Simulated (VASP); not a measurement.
# Se in VASP: single point with PBE+D3(BJ)

Aim: the single point of Se with PBE+D3(BJ).

Everything below comes from runs of VASP 6.6.1. Logs are shortened: lines on timing, memory, paths and dates and some standing lists are left out, and cuts for length are marked.

**1. The cell of the first run**

The cell holds a slab with vacuum, 1 atom: a = 6.276 Å, b = 6.276 Å, c = 25.476 Å, α = 90.00°, β = 90.00°, γ = 120.00°.

**2. Single point, PBE+D3(BJ), collinear spin**

File INCAR:

```
PREC     = Accurate       # precision mode
ENCUT    = 400            # plane-wave cutoff, eV
EDIFF    = 1E-6           # SCF threshold, eV
ISMEAR   = 0              # smearing method
SIGMA    = 0.05           # smearing width, eV
LREAL    = False          # projectors in reciprocal space
LASPH    = True           # aspherical terms in the spheres
NELM     = 200            # most SCF steps
ALGO     = Normal         # electronic algorithm
ISIF     = 2              # what is computed and relaxed
LWAVE    = False          # write WAVECAR
LCHARG   = False          # write CHGCAR
ISPIN    = 2              # spin polarisation
MAGMOM   = 2              # initial moments
LORBIT   = 11             # projections on sites
LDIPOL   = True         
IDIPOL   = 3            
DIPOL    = 0.5 0.5 0.605
GGA      = PE             # functional
IVDW     = 12             # dispersion correction
NBANDS   = 13             # bands
GGA_COMPAT= False        
NELMDL   = -8
```

File KPOINTS:

```
regular mesh
0
Gamma
  6 6 1
```

File POSCAR:

```
Se
1.0
    6.2755208748      0.0000000057      0.0000000000
   -3.1377604424      5.4347604967      0.0000000000
    0.0000000000      0.0000000000     25.4755370965
Se
1
Direct
    0.1666666667      0.3333333333      0.6052261820
```

Potentials or basis: VASP PAW PBE potentials, release 64 (Se).

Run with:

```
> cat potpaw_PBE.64/Se/POTCAR > POTCAR
> mpirun -np 1 vasp_std > vasp.out
```

OUTCAR:

```text
PREC = Accurate
   ENCUT = 400
   EDIFF = 1E-6
   ISMEAR = 0
   LREAL = False
   LASPH = True
   NELM = 200
   ISIF = 2
   ISPIN = 2
   LORBIT = 11
   GGA = PE
   IVDW = 12
   NELMDL = -8
 IVDW          = 12

 ion  position               nearest neighbor table
   1  0.167  0.333  0.605-

  LATTYP: Found a hexagonal cell.
 ALAT       =     6.2755208748
 C/A-ratio  =     4.0595095777

  Lattice vectors:

 A1 = (   6.2755208748,   0.0000000057,   0.0000000000)
 A2 = (  -3.1377604424,   5.4347604967,   0.0000000000)
 A3 = (   0.0000000000,   0.0000000000,  25.4755370965)

Analysis of symmetry for initial positions (statically):
=====================================================================
 Subroutine PRICEL returns:
 Original cell was already a primitive cell.

 Routine SETGRP: Setting up the symmetry group for a
 hexagonal supercell.

 Subroutine GETGRP returns: Found 24 space group operations
 (whereof  2 operations were pure point group operations)
 out of a pool of 24 trial point group operations.

The static configuration has the point symmetry C_1h.
 The point group associated with its full space group is D_6h.

Analysis of symmetry for dynamics (positions and initial velocities):
=====================================================================
 Subroutine PRICEL returns:
 Original cell was already a primitive cell.

 Routine SETGRP: Setting up the symmetry group for a
 hexagonal supercell.

 Subroutine GETGRP returns: Found 24 space group operations
 (whereof  2 operations were pure point group operations)
 out of a pool of 24 trial point group operations.

The dynamic configuration has the point symmetry C_1h.
 The point group associated with its full space group is D_6h.

Analysis of structural, dynamic, and magnetic symmetry:
=====================================================================
 Subroutine PRICEL returns:
 Original cell was already a primitive cell.

 Routine SETGRP: Setting up the symmetry group for a
 hexagonal supercell.

 Subroutine GETGRP returns: Found 24 space group operations
 (whereof  2 operations were pure point group operations)
 out of a pool of 24 trial point group operations.

The overall configuration has the point symmetry C_1h.
 The point group associated with its full space group is D_6h.

 Subroutine INISYM returns: Found 24 space group operations
 (whereof  2 operations are pure point group operations),
 and found     1 'primitive' translations

----------------------------------------------------------------------------------------

                                     Primitive cell

  volume of cell :     868.8675

  direct lattice vectors                    reciprocal lattice vectors
     6.275520875  0.000000006  0.000000000     0.159349322  0.092000374  0.000000000
    -3.137760442  5.434760497  0.000000000    -0.000000000  0.184000749  0.000000000
     0.000000000  0.000000000 25.475537096     0.000000000  0.000000000  0.039253343

  length of vectors
     6.275520875  6.275520875 25.475537096     0.184000749  0.184000749  0.039253343

  position of ions in fractional coordinates (direct lattice)
     0.166666667  0.333333333  0.605226182

  ion indices of the primitive-cell ions
   primitive index   ion index
                 1           1

----------------------------------------------------------------------------------------

 KPOINTS: regular mesh

Automatic generation of k-mesh.
 Grid dimensions read from file:
 generate k-points for:    6    6    1

 Generating k-lattice:

  Cartesian coordinates                     Fractional coordinates (reciprocal lattice)
     0.026558220  0.015333396  0.000000000     0.166666667  0.000000000  0.000000000
    -0.000000000  0.030666791  0.000000000     0.000000000  0.166666667  0.000000000
     0.000000000  0.000000000  0.039253343     0.000000000  0.000000000  1.000000000

  Length of vectors
     0.030666791  0.030666791  0.039253343

  Shift w.r.t. Gamma in fractional coordinates (k-lattice)
     0.000000000  0.000000000  0.000000000

 Subroutine IBZKPT returns following result:
 ===========================================

 Found      7 irreducible k-points:

 Following reciprocal coordinates:
            Coordinates               Weight
  0.000000  0.000000  0.000000      1.000000
  0.166667  0.000000  0.000000      6.000000
  0.333333  0.000000  0.000000      6.000000
  0.500000  0.000000  0.000000      3.000000
  0.166667  0.166667  0.000000      6.000000
  0.333333  0.166667  0.000000     12.000000
  0.333333  0.333333  0.000000      2.000000
   k-points           NKPTS =      7   k-points in BZ     NKDIM =      7   number of bands    NBANDS=     13
   number of dos      NEDOS =    301   number of ions     NIONS =      1
   total plane-waves  NPLWV = 296352
   dimension x,y,z NGX =    42 NGY =   42 NGZ =  168
   dimension x,y,z NGXF=    84 NGYF=   84 NGZF=  336
   ions per type =               1
   NGX,Y,Z   is equivalent  to a cutoff of  11.13, 11.13, 10.96 a.u.
   NGXF,Y,Z  is equivalent  to a cutoff of  22.25, 22.25, 21.93 a.u.
 SYSTEM =  unknown system
   PREC   = accura    normal or accurate (medium, high low for compatibility)
   ISTART =      0    job   : 0-new  1-cont  2-samecut
   ICHARG =      2    charge: 1-file 2-atom 10-const
   ISPIN  =      2    spin polarized calculation?
   LNONCOLLINEAR =      F non collinear calculations
   LSORBIT =      F    spin-orbit coupling
   LASPH  =      T    aspherical Exc in radial PAW
   ENCUT  =  400.0 eV  29.40 Ry    5.42 a.u.  10.23 10.23 41.54*2*pi/ulx,y,z
   NELM   =    200;   NELMIN=  2; NELMDL= -8     # of ELM steps
   EDIFF  = 0.1E-05   stopping-criterion for ELM
   LREAL  =      F    real-space projection
[... 7 lines left out ...]
   TEBEG  =    0.0;   TEEND  =   0.0 temperature during run
   PSTRESS=    0.0 pullay stress
   NELECT =       6.0000    total number of electrons
   NUPDOWN=      -1.0000    fix difference up-down
   EMIN   =  10.00;   EMAX   =-10.00  energy-range for DOS
   EFERMI =   0.00;   METHOD = LEGACY
   ISMEAR =     0;   SIGMA  =   0.05  broadening in eV -4-tet -1-fermi 0-gaus
   EFERMI_NEDOS =   21; number of points for ismear=-14 and -15
   IALGO  =     38    algorithm
   IMIX   =      4    mixing-type and parameters
     AMIX     =   0.40;   BMIX     =  1.00
     AMIX_MAG =   1.60;   BMIX_MAG =  1.00
  volume/ion in A,a.u.               =     868.87      5863.41
  Fermi-wavevector in a.u.,A,eV,Ry     =   0.311751  0.589123  1.322330  0.097188
  Thomas-Fermi vector in A             =   1.190577
   LORBIT       =     11    0 simple, 1 ext, 2 COOP (PROOUT), +10 PAW based schemes
   GGA     = PE    functional components
   LHFCALC =     F    Hartree Fock is set to
   AEXX    =    0.0000 exact exchange contribution
   IVDW    =    12    specifies the selected vdW correction
   LEPSILON=     F    determine dielectric tensor
   LRPA    =     F    only Hartree local field effects (RPA)
 spin polarized calculation
 Gauss-broadening in eV      SIGMA  =   0.05
  energy-cutoff  :      400.00
  volume of cell :      868.87
 maximum number of plane-waves:     15852
 NGX is ok and might be reduce to    42
   NGX = 21   NGY = 21   NGZ = 83

 dipolmoment           0.000000      0.000000     -0.000001 electrons x Angstroem

 number of electron       6.0000003 magnetization       2.0000000

 dipolmoment           0.000000      0.000000      0.000002 electrons x Angstroem

 Free energy of the ion-electron system (eV)
  ---------------------------------------------------
  ext. energy  EPLUGINS =         0.00000000
  ---------------------------------------------------
  free energy    TOTEN  =        -0.85173677 eV

  energy without entropy =       -0.83495596  energy(sigma->0) =       -0.84334637

 E-fermi :  -5.3471     XC(G=0):  -0.7637

 val. band max:       -5.3658843252   @ k =   0.1667   0.1667   0.0000
 cond. band min:      -5.3355363240   @ k =   0.3333   0.1667   0.0000
 fundamental gap:      0.0303480011
 Fermi energy:        -5.3471115517

 spin component 1

 k-point     1 :       0.0000    0.0000    0.0000
  band No.  band energies     occupation
      1     -17.6198      1.00000
      2      -7.2221      1.00000
      3      -6.5811      1.00000
      4      -6.5811      1.00000
      5      -1.0119      0.00000
      6       0.0514      0.00000
      7       0.2620      0.00000
      8       0.7681      0.00000
      9       0.7705      0.00000
     10       1.6518      0.00000
     11       1.9626      0.00000
     12       2.6019      0.00000
     13       2.6019      0.00000
[... 81 lines left out ...]
 k-point     7 :       0.3333    0.3333    0.0000
  band No.  band energies     occupation
      1     -17.6175      1.00000
      2      -7.2090      1.00000
      3      -6.6453      1.00000
      4      -6.6453      1.00000
      5       0.7838      0.00000
      6       0.9203      0.00000
      7       0.9203      0.00000
      8       1.3501      0.00000
      9       1.3501      0.00000
     10       1.6652      0.00000
     11       1.9672      0.00000
     12       1.9672      0.00000
     13       1.9820      0.00000
 Fermi energy:        -5.3471115517

 spin component 2

 k-point     1 :       0.0000    0.0000    0.0000
  band No.  band energies     occupation
      1     -16.0270      1.00000
      2      -5.2882      0.04777
      3      -5.2882      0.04777
      4      -5.1183      0.00000
      5      -0.6647      0.00000
      6       0.2609      0.00000
      7       0.2694      0.00000
      8       0.8747      0.00000
      9       0.8865      0.00000
     10       1.8674      0.00000
     11       2.0748      0.00000
     12       3.0311      0.00000
     13       3.0311      0.00000
[... 81 lines left out ...]
 k-point     7 :       0.3333    0.3333    0.0000
  band No.  band energies     occupation
      1     -16.0238      1.00000
      2      -5.3794      0.81940
      3      -5.3794      0.81940
      4      -5.0906      0.00000
      5       1.2315      0.00000
      6       1.2315      0.00000
      7       1.3468      0.00000
      8       1.6433      0.00000
      9       1.6433      0.00000
     10       1.9726      0.00000
     11       1.9726      0.00000
     12       1.9849      0.00000
     13       1.9937      0.00000

------------------------ aborting loop because EDIFF is reached ----------------------------------------

 vacuum level on the upper side and lower side of the slab       (xc-potential included)         0.002         0.002

 Edisp (eV)   -0.00855

 E8    (eV) :    -0.0024

  FORCE on cell =-STRESS in cart. coord.  units (eV):
  Direction    XX          YY          ZZ          XY          YZ          ZX
  --------------------------------------------------------------------------------------
  -------------------------------------------------------------------------------------
  Total      -0.15642    -0.15642    -0.00690     0.00000    -0.00000     0.00000
  in kB      -0.28844    -0.28844    -0.01272     0.00000    -0.00000     0.00000
  external pressure =       -0.20 kB  Pullay stress =        0.00 kB

 VOLUME and BASIS-vectors are now :
 -----------------------------------------------------------------------------
  energy-cutoff  :      400.00
  volume of cell :      868.87
      direct lattice vectors                 reciprocal lattice vectors
     6.275520875  0.000000006  0.000000000     0.159349322  0.092000374  0.000000000
    -3.137760442  5.434760497  0.000000000    -0.000000000  0.184000749  0.000000000
     0.000000000  0.000000000 25.475537096     0.000000000  0.000000000  0.039253343

 POSITION                                       TOTAL-FORCE (eV/Angst)
 -----------------------------------------------------------------------------------
     -0.00000      1.81159     15.41846         0.000000      0.000000      0.000000
 -----------------------------------------------------------------------------------
    total drift:                               -0.000000      0.000000      0.000003

  FREE ENERGIE OF THE ION-ELECTRON SYSTEM (eV)
  ---------------------------------------------------
  free  energy   TOTEN  =        -0.8602836562 eV

  energy  without entropy=       -0.8435028496  energy(sigma->0) =       -0.85189325

 vacuum level on the upper side and lower side of the slab         0.227         0.227

 total charge

# of ion       s       p       d       tot
------------------------------------------
    1        1.507   2.088   0.000   3.595

 magnetization (x)

# of ion       s       p       d       tot
------------------------------------------
    1        0.020   1.094   0.000   1.115
```

Wall time 4.8 min (1 thread of Intel Xeon 8481C, shared host); peak memory 0.82 GiB.

What came out:

```yaml
Free_energy: -0.8603 eV
Band_gap_on_the_k_mesh: zero (filled and empty bands overlap)
Net_moment: 2.00 μB per cell
Site_moments: Se +1.11 μB
Valence_electrons_inside_the_program's_atomic_spheres: Se 3.60
Dispersion_energy_per_atom: -0.009 eV
```

The gap in the log of VASP goes by the Fermi energy; the results here count the filled bands.